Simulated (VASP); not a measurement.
Set up this calculation in VASP 6.6.1, as the native input.

```yaml
Task: single point
Functional: PBE
Potentials_or_basis: VASP PAW PBE potentials, release 64 (O, Sr_sv)
Cutoff: 520 eV
k_mesh: 2 × 6 × 1
Occupations: gaussian, width 0.05 eV
Spin: no spin polarisation
Dipole_correction: yes
Further_INCAR_settings: LREAL = Auto; ALGO = Normal; EDIFF = 1e-06; NBANDS = 132
```

The structure of SrO lies in POSCAR:

```
SrO
1.0
   14.6929607814      0.0000000000      0.0000000000
    0.0000000000      3.6732401954      0.0000000000
    0.0000000000      0.0000000000     19.7921191532
O Sr
14 14
Direct
    0.0000000000      0.0000000000      0.0757877410
    0.1216492089      0.5000000000      0.2054241090
    0.2500000000      0.0000000000      0.0757877410
    0.3736869206      0.5000000000      0.2009445693
    0.5000000000      0.0000000000      0.0757877410
    0.6273574593      0.5000000000      0.2033002847
    0.7500000000      0.0000000000      0.0757877410
    0.8766903999      0.5000000000      0.2039065117
   -0.0094709261      0.0000000000      0.3462927586
    0.2440775595      0.0000000000      0.3366094661
    0.5092177294      0.0000000000      0.3283100768
    0.7527154327      0.0000000000      0.3306723139
    0.1024236259      0.5000000000      0.4672874273
    0.3428587419      0.5000000000      0.4603887913
    0.0024710636      0.0000000000      0.2030637242
    0.1250000000      0.5000000000      0.0757877410
    0.2549189687      0.0000000000      0.2066325353
    0.3750000000      0.5000000000      0.0757877410
    0.4970201463      0.0000000000      0.2045707125
    0.6250000000      0.5000000000      0.0757877410
    0.7459278071      0.0000000000      0.2020022231
    0.8750000000      0.5000000000      0.0757877410
    0.1331228003      0.5000000000      0.3362496798
    0.3859133509      0.5000000000      0.3487940898
    0.6234318014      0.5000000000      0.3338268691
    0.8675857803      0.5000000000      0.3268086171
    0.0103336996      0.0000000000      0.4632975387
    0.2557872369      0.0000000000      0.4734080301
```

One way to write it, as run:

INCAR

```
SYSTEM = SrO
PREC     = Accurate       ! precision mode
ENCUT    = 520            ! plane-wave cutoff, eV
EDIFF    = 1E-6           ! SCF threshold, eV
ISMEAR   = 0              ! smearing method
SIGMA    = 0.05           ! smearing width, eV
LREAL    = Auto         
LASPH    = .TRUE.         ! aspherical terms in the spheres
NELM     = 80             ! most SCF steps
ALGO     = Normal         ! electronic algorithm
ISIF     = 2              ! what is computed and relaxed
LWAVE    = .FALSE.        ! write WAVECAR
LCHARG   = .TRUE.         ! write CHGCAR
LDIPOL   = .TRUE.       
IDIPOL   = 3            
DIPOL    = 0.5 0.5 0.242
GGA      = PE             ! functional
LVHAR    = .TRUE.       
LVACPOTAV= .TRUE.       
NBANDS   = 132            ! bands
KPAR     = 4
```

KPOINTS

```
Automatic mesh
0
G
  2 6 1
  0 0 0
```

Potentials or basis: VASP PAW PBE potentials, release 64 (O, Sr_sv).

Launch:

```sh
$ cat potpaw_PBE.64/O/POTCAR potpaw_PBE.64/Sr_sv/POTCAR > POTCAR
$ mpirun -np 4 vasp_std > vasp.out
```

It gave:

```
Largest force          : 0.475 eV/Å
Band gap on the k mesh : 0.22 eV (least direct gap 0.65 eV)
```

Caveat: semilocal functionals underestimate gaps, and a narrow one can read as zero.

Wall time 13 min on 4 MPI ranks on Intel(R) Xeon(R) Platinum 8488C (Sapphire Rapids), on a shared host, peak memory 1.3 GiB a rank.
